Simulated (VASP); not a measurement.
Set up this calculation in VASP 6.6.1, as the native input.

```
Task                   : single point
Functional             : PBE
Potentials or basis    : VASP PAW PBE potentials, release 64 (Mg, O, H)
Cutoff                 : 520 eV
k mesh                 : 1 × 1 × 1
Occupations            : fermi-dirac, width 0.01 eV
Spin                   : collinear spin
Fixed moment           : 1 μB
Dipole correction      : no
Further INCAR settings : LREAL = Auto; ALGO = Normal; EDIFF = 1e-06; NBANDS = 90
```

The structure of Mg16HO16 (a cell with a defect) lies in POSCAR:

```
Mg16HO16
1.0
   -4.2543812300      4.2543812300      4.2543812300
    4.2543812300     -4.2543812300      4.2543812300
    4.2543812300      4.2543812300     -4.2543812300
Mg O H
16 16 1
Direct
    0.0015632160      0.0016754350      0.0005395511
   -0.0015282774      0.2488833248      0.7501863315
   -0.0015482843      0.5000822159      0.4989564560
    0.0016345322      0.7504981187      0.2517819519
    0.2488027397     -0.0014664444      0.7501693708
    0.2433934574      0.2434726809      0.4935171178
    0.2488234402      0.5001150965      0.2485850181
    0.2496443506      0.7513183499      0.0013774737
    0.5000428441     -0.0014875480      0.4989993744
    0.5000060268      0.2488640835      0.2485943437
    0.5000425652      0.5001123778      0.0068373457
    0.4999890602      0.7567288178      0.7501882164
    0.7503981066      0.0016666958      0.2517818174
    0.7512143564      0.2497235408      0.0014072979
    0.7567219761      0.5000762472      0.7502001596
    0.7512176401      0.7512626558      0.4998146852
    0.0009831494      0.0010416605      0.5017813563
    0.0009710311      0.2516740734      0.2511274978
   -0.0009470178      0.5000573406      0.0008140314
   -0.0009645673      0.7507045723      0.7501654668
    0.2516233729      0.0010278653      0.2511410913
    0.2493665410      0.2494152243     -0.0014571325
    0.2360801905      0.5000727337      0.7501635592
    0.2493565704      0.7484487297      0.4995193503
    0.5000098292     -0.0008980544      0.0008123610
    0.5000310166      0.2361474480      0.7501846083
    0.4999704989      0.5000339601      0.4862040808
    0.5000091808      0.7507082105      0.2491979860
    0.7506416872     -0.0009196298      0.7501627655
    0.7484030313      0.2494182315      0.4995304549
    0.7506593236      0.5000673637      0.2492124252
    0.7639509616      0.7639975044      0.0141179503
    0.5001022486      0.5000880889      0.7501840510
```

These files were run (other wordings do the same):

INCAR

```
SYSTEM = Mg16HO16
PREC     = Accurate       ! precision mode
ENCUT    = 520            ! plane-wave cutoff, eV
EDIFF    = 1E-6           ! SCF threshold, eV
ISMEAR   = -1             ! smearing method
SIGMA    = 0.01           ! smearing width, eV
LREAL    = Auto         
LASPH    = .TRUE.         ! aspherical terms in the spheres
NELM     = 200            ! most SCF steps
ALGO     = Normal         ! electronic algorithm
ISIF     = 2              ! what is computed and relaxed
LWAVE    = .FALSE.        ! write WAVECAR
LCHARG   = .TRUE.         ! write CHGCAR
ISPIN    = 2              ! spin polarisation
MAGMOM   = 0 0 0 0 0 0 0 0 0 0 0 0 0 0 0 0 0 0 0 0 0 0 0.11 0 0 0.11 0.11 0 0 0 0 0.11 0.42 ! initial moments
LORBIT   = 11             ! projections on sites
NUPDOWN  = 1.0            ! fixed moment
GGA      = PE             ! functional
LELF     = .TRUE.         ! ELF
LVHAR    = .TRUE.       
NBANDS   = 90             ! bands
GGA_COMPAT= .FALSE.
```

KPOINTS

```
Automatic mesh
0
G
  1 1 1
  0 0 0
```

Potentials or basis: VASP PAW PBE potentials, release 64 (Mg, O, H).

The run is started by

```sh
$ cat potpaw_PBE.64/Mg/POTCAR potpaw_PBE.64/O/POTCAR potpaw_PBE.64/H/POTCAR > POTCAR
$ mpirun -np 1 vasp_gam > vasp.out
```

It gave:

```
Pressure                                              : 1.7 GPa
Largest force                                         : 0.010 eV/Å
Net moment                                            : 1.00 μB per cell
Site moments                                          : Mg +0.00; O +0.00, +0.10 (each value once); H +0.25 μB
Valence electrons inside the program's atomic spheres : Mg 0.39, 0.38 (each value once); O 5.09, 5.07 (each value once); H 0.54
```

Caveat: the k points lie up to 1.04 Å⁻¹ apart, too coarse for converged energies, forces and pressures; the total moment is fixed, so each spin has its own Fermi level and the state may be an excited one.

Run time: 3.1 min on 1 thread of Intel Xeon 8481C, with other jobs on the host, peak memory 0.54 GiB.
